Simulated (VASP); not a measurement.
# Mg (P6_3/mmc) in VASP: a series of runs

Mg is run at these levels: PBE; tasks: single point, relaxation of cell and atoms.

Everything below comes from runs of VASP 6.6.1. Logs are shortened: lines on timing, memory, paths and dates and some standing lists are left out, and cuts for length are marked.

## 1. The cell of the first run

It takes space group P6_3/mmc (No. 194, hexagonal). The conventional cell has a = 3.209 Å, b = 3.209 Å, c = 5.153 Å, α = 90.00°, β = 90.00°, γ = 120.00°. Within 4.2 Å of Mg (site symmetry -6m2) lie 12 Mg at 3.17 to 3.21 Å.

## 2. Single point, PBE

Input file INCAR:

```
SYSTEM = Mg
PREC     = Accurate       ! precision mode
ENCUT    = 520            ! plane-wave cutoff, eV
EDIFF    = 1E-6           ! SCF threshold, eV
ISMEAR   = -1             ! smearing method
SIGMA    = 0.15           ! smearing width, eV
LREAL    = .FALSE.        ! projectors in reciprocal space
LASPH    = .TRUE.         ! aspherical terms in the spheres
NELM     = 100            ! most SCF steps
ALGO     = Fast           ! electronic algorithm
ISIF     = 2              ! what is computed and relaxed
LWAVE    = .FALSE.        ! write WAVECAR
LCHARG   = .TRUE.         ! write CHGCAR
GGA      = PE             ! functional
LELF     = .TRUE.         ! ELF
LVHAR    = .TRUE.       
NBANDS   = 9              ! bands
```

Input file KPOINTS:

```
regular mesh
0
G
  12 12 8
  0 0 0
```

Input file POSCAR:

```
Mg
1.0
    3.2093521553      0.0000000000      0.0000000000
   -1.6046760777      2.7793804962      0.0000000000
    0.0000000000      0.0000000000      5.1529811448
Mg
2
Direct
    0.3333333333      0.6666666667      0.2500000000
    0.6666666667      0.3333333333      0.7500000000
```

Potentials or basis: VASP PAW PBE potentials, release 64 (Mg).

Command:

```
cat potpaw_PBE.64/Mg/POTCAR > POTCAR
mpirun -np 1 vasp_std > vasp.out
```

OUTCAR:

```text
SYSTEM = Mg
   PREC = Accurate
   ENCUT = 520
   EDIFF = 1E-6
   ISMEAR = -1
   LREAL = .FALSE.
   LASPH = .TRUE.
   NELM = 100
   ISIF = 2
   GGA = PE

 ion  position               nearest neighbor table
   1  0.333  0.667  0.250-   2 3.17   2 3.17   2 3.17   2 3.17   2 3.17   2 3.17
   2  0.667  0.333  0.750-   1 3.17   1 3.17   1 3.17   1 3.17   1 3.17   1 3.17

  LATTYP: Found a hexagonal cell.
 ALAT       =     3.2093521553
 C/A-ratio  =     1.6056141226

  Lattice vectors:

 A1 = (   3.2093521553,   0.0000000000,   0.0000000000)
 A2 = (  -1.6046760777,   2.7793804962,   0.0000000000)
 A3 = (   0.0000000000,   0.0000000000,   5.1529811448)

Analysis of symmetry for initial positions (statically):
=====================================================================
 Subroutine PRICEL returns:
 Original cell was already a primitive cell.

 Routine SETGRP: Setting up the symmetry group for a
 hexagonal supercell.

 Subroutine GETGRP returns: Found 24 space group operations
 (whereof 12 operations were pure point group operations)
 out of a pool of 24 trial point group operations.

The static configuration has the point symmetry D_3d.
 The point group associated with its full space group is D_6h.

Analysis of symmetry for dynamics (positions and initial velocities):
=====================================================================
 Subroutine PRICEL returns:
 Original cell was already a primitive cell.

 Routine SETGRP: Setting up the symmetry group for a
 hexagonal supercell.

 Subroutine GETGRP returns: Found 24 space group operations
 (whereof 12 operations were pure point group operations)
 out of a pool of 24 trial point group operations.

The dynamic configuration has the point symmetry D_3d.
 The point group associated with its full space group is D_6h.

 Subroutine INISYM returns: Found 24 space group operations
 (whereof 12 operations are pure point group operations),
 and found     1 'primitive' translations

----------------------------------------------------------------------------------------

                                     Primitive cell

  volume of cell :      45.9646

  direct lattice vectors                    reciprocal lattice vectors
     3.209352155  0.000000000  0.000000000     0.311589365  0.179896204  0.000000000
    -1.604676078  2.779380496  0.000000000     0.000000000  0.359792407  0.000000000
     0.000000000  0.000000000  5.152981145     0.000000000  0.000000000  0.194062422

  length of vectors
     3.209352155  3.209352155  5.152981145     0.359792407  0.359792407  0.194062422

  position of ions in fractional coordinates (direct lattice)
     0.333333333  0.666666667  0.250000000
     0.666666667  0.333333333  0.750000000

  ion indices of the primitive-cell ions
   primitive index   ion index
                 1           1
                 2           2

----------------------------------------------------------------------------------------

 KPOINTS: regular mesh

Automatic generation of k-mesh.
 Grid dimensions read from file:
 generate k-points for:   12   12    8

 Generating k-lattice:

  Cartesian coordinates                     Fractional coordinates (reciprocal lattice)
     0.025965780  0.014991350  0.000000000     0.083333333  0.000000000  0.000000000
     0.000000000  0.029982701  0.000000000     0.000000000  0.083333333  0.000000000
     0.000000000  0.000000000  0.024257803     0.000000000  0.000000000  0.125000000

  Length of vectors
     0.029982701  0.029982701  0.024257803

  Shift w.r.t. Gamma in fractional coordinates (k-lattice)
     0.000000000  0.000000000  0.000000000

 Subroutine IBZKPT returns following result:
 ===========================================

 Found     95 irreducible k-points:

 Following reciprocal coordinates:
            Coordinates               Weight
  0.000000  0.000000  0.000000      1.000000
  0.083333 -0.000000  0.000000      6.000000
  0.166667 -0.000000  0.000000      6.000000
  0.250000 -0.000000  0.000000      6.000000
  0.333333 -0.000000  0.000000      6.000000
  0.416667 -0.000000  0.000000      6.000000
[... 16 lines left out ...]
  0.250000 -0.000000  0.125000     12.000000
  0.333333 -0.000000  0.125000     12.000000
 [... further k-points ...]
   k-points           NKPTS =     95   k-points in BZ     NKDIM =     95   number of bands    NBANDS=      9
   number of dos      NEDOS =    301   number of ions     NIONS =      2
   total plane-waves  NPLWV =  23040
   dimension x,y,z NGX =    24 NGY =   24 NGZ =   40
   dimension x,y,z NGXF=    48 NGYF=   48 NGZF=   80
   ions per type =               2
   NGX,Y,Z   is equivalent  to a cutoff of  12.43, 12.43, 12.90 a.u.
   NGXF,Y,Z  is equivalent  to a cutoff of  24.86, 24.86, 25.81 a.u.
 SYSTEM =  Mg
   PREC   = accura    normal or accurate (medium, high low for compatibility)
   ISTART =      0    job   : 0-new  1-cont  2-samecut
   ICHARG =      2    charge: 1-file 2-atom 10-const
   ISPIN  =      1    spin polarized calculation?
   LNONCOLLINEAR =      F non collinear calculations
   LSORBIT =      F    spin-orbit coupling
   LASPH  =      T    aspherical Exc in radial PAW
   ENCUT  =  520.0 eV  38.22 Ry    6.18 a.u.   5.97  5.97  9.58*2*pi/ulx,y,z
   NELM   =    100;   NELMIN=  2; NELMDL= -5     # of ELM steps
   EDIFF  = 0.1E-05   stopping-criterion for ELM
   LREAL  =      F    real-space projection
   EDIFFG = 0.1E-04   stopping-criterion for IOM
   NSW    =      0    number of steps for IOM
   IBRION =     -1    ionic relax: 0-MD 1-quasi-New 2-CG
   NFREE  =      0    steps in history (QN), initial steepest desc. (CG)
   ISIF   =      2    stress and relaxation
   ISYM   =      2    0-nonsym 1-usesym 2-fastsym
   POTIM  = 0.5000    time-step for ionic-motion
   TEBEG  =    0.0;   TEEND  =   0.0 temperature during run
   PSTRESS=    0.0 pullay stress
   NELECT =       4.0000    total number of electrons
   NUPDOWN=      -1.0000    fix difference up-down
   EMIN   =  10.00;   EMAX   =-10.00  energy-range for DOS
   EFERMI =   0.00;   METHOD = LEGACY
   ISMEAR =    -1;   SIGMA  =   0.15  broadening in eV -4-tet -1-fermi 0-gaus
   EFERMI_NEDOS =   21; number of points for ismear=-14 and -15
   IALGO  =     68    algorithm
   IMIX   =      4    mixing-type and parameters
     AMIX     =   0.40;   BMIX     =  1.00
     AMIX_MAG =   1.60;   BMIX_MAG =  1.00
  volume/ion in A,a.u.               =      22.98       155.09
  Fermi-wavevector in a.u.,A,eV,Ry     =   0.725471  1.370942  7.160862  0.526308
  Thomas-Fermi vector in A             =   1.816201
   LORBIT       =      0    0 simple, 1 ext, 2 COOP (PROOUT), +10 PAW based schemes
   GGA     = PE    functional components
   LHFCALC =     F    Hartree Fock is set to
   AEXX    =    0.0000 exact exchange contribution
   IVDW    =     0    specifies the selected vdW correction
   LEPSILON=     F    determine dielectric tensor
   LRPA    =     F    only Hartree local field effects (RPA)
 non-spin polarized calculation
 RMM-DIIS sequential band-by-band and
  energy-cutoff  :      520.00
  volume of cell :       45.96
 maximum number of plane-waves:      1272
 NGX is ok and might be reduce to    24

 number of electron       4.0000000 magnetization

 Free energy of the ion-electron system (eV)
  ---------------------------------------------------
  ext. energy  EPLUGINS =         0.00000000
  ---------------------------------------------------
  free energy    TOTEN  =        -3.04224751 eV

  energy without entropy =       -2.98010155  energy(sigma->0) =       -3.01117453

 E-fermi :   2.6086     XC(G=0):  -8.4876

 val. band max:        2.5975456290   @ k =   0.3333   0.3333   0.3750
 cond. band min:       2.6150382132   @ k =   0.2500   0.0833   0.0000
 fundamental gap:      0.0174925842
 Fermi energy:         2.6086097176

 k-point     1 :       0.0000    0.0000    0.0000
  band No.  band energies     occupation
      1      -4.2993      2.00000
      2       1.0036      1.99995
      3       1.4891      1.99885
      4      13.4434      0.00000
      5      13.4434      0.00000
      6      13.5280      0.00000
      7      13.5280      0.00000
      8      14.5016      0.00000
      9      15.9211      0.00000

 k-point     2 :       0.0833   -0.0000    0.0000
  band No.  band energies     occupation
      1      -4.1637      2.00000
      2       1.1274      1.99990
      3       1.6207      1.99725
      4      11.1791      0.00000
      5      12.2337      0.00000
      6      13.0665      0.00000
      7      14.9296      0.00000
      8      15.4461      0.00000
      9      15.8881      0.00000

 k-point     3 :       0.1667   -0.0000    0.0000
  band No.  band energies     occupation
      1      -3.7581      2.00000
      2       1.4989      1.99878
      3       2.0103      1.96364
      4       8.6733      0.00000
      5      11.2080      0.00000
      6      11.8663      0.00000
      7      13.4356      0.00000
      8      14.4167      0.00000
      9      15.8339      0.00000

 k-point     4 :       0.2500   -0.0000    0.0000
  band No.  band energies     occupation
      1      -3.0859      2.00000
      2       2.1187      1.92647
      3       2.6329      0.91932
      4       6.3591      0.00000
      5      10.4114      0.00000
      6      10.5964      0.00000
      7      11.1049      0.00000
      8      12.7979      0.00000
      9      14.9472      0.00000

 k-point     5 :       0.3333   -0.0000    0.0000
  band No.  band energies     occupation
      1      -2.1527      2.00000
      2       2.9874      0.14825
      3       3.2545      0.02661
      4       4.5010      0.00001
      5       8.9917      0.00000
      6       9.1738      0.00000
      7       9.8438      0.00000
      8      11.6412      0.00000
      9      14.3058      0.00000

 k-point     6 :       0.4167   -0.0000    0.0000
  band No.  band energies     occupation
      1      -0.9668      2.00000
      2       2.0811      1.94231
      3       4.1031      0.00009
      4       4.8857      0.00000
      5       7.1236      0.00000
      6       7.6514      0.00000
      7       9.5039      0.00000
      8      11.0165      0.00000
      9      13.9171      0.00000
[... 169 lines left out ...]
 k-point    21 :       0.0833   -0.0000    0.1250
  band No.  band energies     occupation
      1      -4.0750      2.00000
      2       0.0798      2.00000
      3       2.8212      0.39022
      4      11.2448      0.00000
      5      12.3064      0.00000
      6      13.0453      0.00000
      7      14.1953      0.00000
      8      14.9179      0.00000
      9      15.3955      0.00000

 k-point    22 :       0.1667   -0.0000    0.1250
  band No.  band energies     occupation
      1      -3.6698      2.00000
      2       0.4654      2.00000
      3       3.1939      0.03960
      4       8.7508      0.00000
      5      11.2821      0.00000
      6      11.7525      0.00000
      7      12.8702      0.00000
      8      14.7378      0.00000
      9      14.8415      0.00000

 k-point    23 :       0.2500   -0.0000    0.1250
  band No.  band energies     occupation
      1      -2.9982      2.00000
      2       1.1026      1.99991
      3       3.7855      0.00078
      4       6.4518      0.00000
      5       9.9643      0.00000
      6      10.4858      0.00000
      7      11.3771      0.00000
      8      13.2973      0.00000
      9      14.0668      0.00000

 k-point    24 :       0.3333   -0.0000    0.1250
  band No.  band energies     occupation
      1      -2.0658      2.00000
      2       1.9700      1.97208
      3       3.9769      0.00022
      4       5.0211      0.00000
      5       8.0146      0.00000
      6       9.9181      0.00000
      7      10.0863      0.00000
      8      11.9103      0.00000
      9      13.4870      0.00000

 [... further k-points ...]
[... 5 lines left out ...]
  --------------------------------------------------------------------------------------
  -------------------------------------------------------------------------------------
  Total       -0.0308838     -0.0308838     -0.0317683      0.0000000     -0.0000000      0.0000000
  in kB       -1.0765088     -1.0765088     -1.1073389      0.0000000     -0.0000000      0.0000000
  external PRESSURE =      -1.0867855 kB  Pullay stress =       0.0000000 kB

 VOLUME and BASIS-vectors are now :
 -----------------------------------------------------------------------------
  energy-cutoff  :      520.00
  volume of cell :       45.96
      direct lattice vectors                 reciprocal lattice vectors
     3.209352155  0.000000000  0.000000000     0.311589365  0.179896204  0.000000000
    -1.604676078  2.779380496  0.000000000     0.000000000  0.359792407  0.000000000
     0.000000000  0.000000000  5.152981145     0.000000000  0.000000000  0.194062422

 POSITION                                       TOTAL-FORCE (eV/Angst)
 -----------------------------------------------------------------------------------
     -0.00000      1.85292      1.28825        -0.000000      0.000000      0.000000
      1.60468      0.92646      3.86474         0.000000     -0.000000      0.000000
 -----------------------------------------------------------------------------------
    total drift:                                0.000000     -0.000000      0.000000

  FREE ENERGIE OF THE ION-ELECTRON SYSTEM (eV)
  ---------------------------------------------------
  free  energy   TOTEN  =        -3.0422475137 eV

  energy  without entropy=       -2.9801015491  energy(sigma->0) =       -3.01117453
```

It took 16 s on 1 thread of Intel Xeon 8481C, shared host; peak memory 0.18 GiB.

Results:

| Item | Value |
| --- | --- |
| Free energy | -3.0422 eV |
| Pressure | -0.1 GPa |
| Band gap on the k mesh | zero (bands 2 and 3 overlap by 2.11 eV) |

## 3. Single point, PBE

This run uses another cell than the first one, of 23.24 Å³/atom.

Input file INCAR:

```
SYSTEM = Mg
PREC = Accurate
ENCUT = 520
EDIFF = 1E-6
ISMEAR = 0
SIGMA = 0.1
LREAL = .False.
LASPH = .True.
NELM = 60
ALGO = Normal
ISIF = 2
LWAVE = .False.
LCHARG = .False.
GGA = PE
NBANDS = 9
```

Input file KPOINTS:

```
regular mesh
0
Gamma
  6 6 4
  0 0 0
```

Input file POSCAR:

```
Mg
1.0
    3.2093000000      0.0000000000      0.0000000000
   -1.6046500000      2.7793353300      0.0000000000
    0.0000000000      0.0000000000      5.2103000000
Mg
2
Direct
    0.3333333300      0.6666666700      0.2500000000
    0.6666666700      0.3333333300      0.7500000000
```

Potentials or basis: VASP PAW PBE potentials, release 64 (Mg).

Command:

```
cat potpaw_PBE.64/Mg/POTCAR > POTCAR
mpirun -np 1 vasp_std > vasp.out
```

It took 6.5 s on 1 thread of Intel Xeon 8481C, shared host; peak memory 0.15 GiB.

The run converged. Its results:

```
Free energy            : -2.9492 eV
Pressure               : -0.5 GPa
Band gap on the k mesh : zero (bands 2 and 3 overlap by 1.57 eV)
```

Stress tensor (GPa, compression positive):
```
-0.56  0.00  0.00
 0.00 -0.56  0.00
 0.00  0.00 -0.49
```

Levels at points of the mesh, in eV from the Fermi level:
| k point | band 1 | band 2 | band 3 | band 4 | band 5 | band 6 | band 7 |
| --- | --- | --- | --- | --- | --- | --- | --- |
| (0.00, 0.00, 0.00) | -6.74 | -1.52 | -1.10 | 11.01 | 11.01 | 11.10 | 11.10 |
| (0.50, 0.00, 0.00) | -1.98 | -1.98 | 2.78 | 3.16 | 3.38 | 3.80 | 6.95 |
| (0.00, 0.00, 0.50) | -5.36 | -5.36 | 5.14 | 5.14 | 11.75 | 11.75 | 11.75 |
| (0.50, 0.00, 0.50) | -0.95 | -0.95 | -0.31 | -0.31 | 8.12 | 8.12 | 8.13 |

Caveat: the k points lie up to 0.38 Å⁻¹ apart, too coarse for converged energies and pressures of a metal.

## 4. Single point, PBE

This run uses another cell than the first one, of 22.93 Å³/atom.

Input file INCAR:

```
SYSTEM = Mg
ALGO     = Normal         ! electronic algorithm
EDIFF    = 1E-7           ! SCF threshold, eV
ENCUT    = 520            ! plane-wave cutoff, eV
GGA      = PE             ! functional
ISIF     = 2              ! what is computed and relaxed
ISMEAR   = 0              ! smearing method
LASPH    = .True.         ! aspherical terms in the spheres
LCHARG   = .True.         ! write CHGCAR
LELF     = .True.         ! ELF
LREAL    = .False.        ! projectors in reciprocal space
LVHAR    = .True.       
LWAVE    = .False.        ! write WAVECAR
NBANDS   = 9              ! bands
NELM     = 100            ! most SCF steps
PREC     = Accurate       ! precision mode
SIGMA    = 0.1            ! smearing width, eV
```

Input file KPOINTS:

```
k-points
0
Gamma
  12 12 8
  0 0 0
```

Input file POSCAR:

```
Mg
1.0
    3.2144004115      0.0000000000      0.0000000000
   -1.6072002058      2.7837524143      0.0000000000
    0.0000000000      0.0000000000      5.1240376355
Mg
2
Direct
    0.3333333333      0.6666666667      0.2500000000
    0.6666666667      0.3333333333      0.7500000000
```

Command:

```
cat potpaw_PBE.64/Mg/POTCAR > POTCAR
mpirun -np 1 vasp_std > vasp.out
```

Wall time 20 s (1 thread of Intel Xeon 8481C, shared host); peak memory 0.18 GiB.

Results (log left out):

- Free energy: -3.0135 eV
- Pressure: -0.1 GPa
- Band gap on the k mesh: zero (bands 2 and 3 overlap by 2.02 eV)

Levels at points of the mesh, in eV from the Fermi level:
```csv
k point,band 1,band 2,band 3,band 4,band 5
"(0.00, 0.00, 0.00)",-6.87,-1.52,-1.00,10.82,10.82
"(0.50, 0.00, 0.00)",-2.13,-2.12,2.76,3.13,3.48
"(0.00, 0.00, 0.50)",-5.44,-5.44,5.39,5.39,11.59
"(0.50, 0.00, 0.50)",-1.05,-1.05,-0.40,-0.40,7.98
```

## 5. Relaxation of cell and atoms, PBE

This run uses another cell than the first one, of 22.93 Å³/atom.

Input file INCAR:

```
PREC     = Accurate       # precision mode
ENCUT    = 600            # plane-wave cutoff, eV
EDIFF    = 1E-7           # SCF threshold, eV
ISMEAR   = -1             # smearing method
SIGMA    = 0.15           # smearing width, eV
LREAL    = False          # projectors in reciprocal space
LASPH    = True           # aspherical terms in the spheres
NELM     = 100            # most SCF steps
ALGO     = Fast           # electronic algorithm
ISIF     = 3              # what is computed and relaxed
LWAVE    = False          # write WAVECAR
LCHARG   = False          # write CHGCAR
GGA      = PE             # functional
IBRION   = 2              # ionic algorithm
NSW      = 80             # ionic steps
EDIFFG   = -0.001         # ionic threshold
```

Input file KPOINTS:

```
Automatic mesh
0
Gamma
  12 12 8
```

POSCAR is that of step 4.

Command:

```
cat potpaw_PBE.64/Mg/POTCAR > POTCAR
mpirun -np 1 vasp_std > vasp.out
```

Run time: 2.2 min. Hardware: 1 thread of Intel Xeon (Emerald Rapids), shared host; peak memory 0.2 GiB.

The run converged. Its results:

* Free energy: -3.0424 eV
* Relaxed volume: 22.91 Å³/atom
* Relaxed cell: a = 3.206 Å, b = 3.206 Å, c = 5.148 Å, α = 90.00°, β = 90.00°, γ = 120.00°
* Space group after relaxing (to 0.1 Å): P6_3/mmc (No. 194)
* Energy gained by relaxing: 0.1 meV/atom
* Ionic steps: 5
* Pressure after relaxing: 0.0 GPa
* Band gap on the k mesh: zero (bands 2 and 3 overlap by 2.11 eV)

Step by step:
```csv
step,energy change (eV),largest force (eV/Å),pressure (GPa),volume (Å³)
1,0.0000,0.0000,-0.02,45.85
2,-0.0001,0.0000,-0.01,45.83
3,-0.0002,0.0000,0.02,45.80
4,-0.0002,0.0000,0.02,45.80
5,-0.0002,0.0000,0.00,45.82
```

Final structure:
```
Mg
1.0
     3.20609    0.00000    0.00000
    -1.60305    2.77656    0.00000
     0.00000    0.00000    5.14774
Mg
2
Direct
  0.33333 0.66667 0.25000
  0.66667 0.33333 0.75000
```

Levels at points of the mesh, in eV from the Fermi level:
```tsv
k point	band 1	band 2	band 3	band 4	band 5	band 6
(0.00, 0.00, 0.00)	-6.92	-1.61	-1.12	10.85	10.85	10.94
(0.50, 0.00, 0.00)	-2.15	-2.15	2.70	3.07	3.38	3.76
(0.00, 0.00, 0.50)	-5.51	-5.51	5.23	5.23	11.61	11.61
(0.50, 0.00, 0.50)	-1.10	-1.10	-0.44	-0.44	7.99	7.99
```

[end of part 1 of 2]

The gap in the log of VASP goes by the Fermi energy; the results here count the filled bands.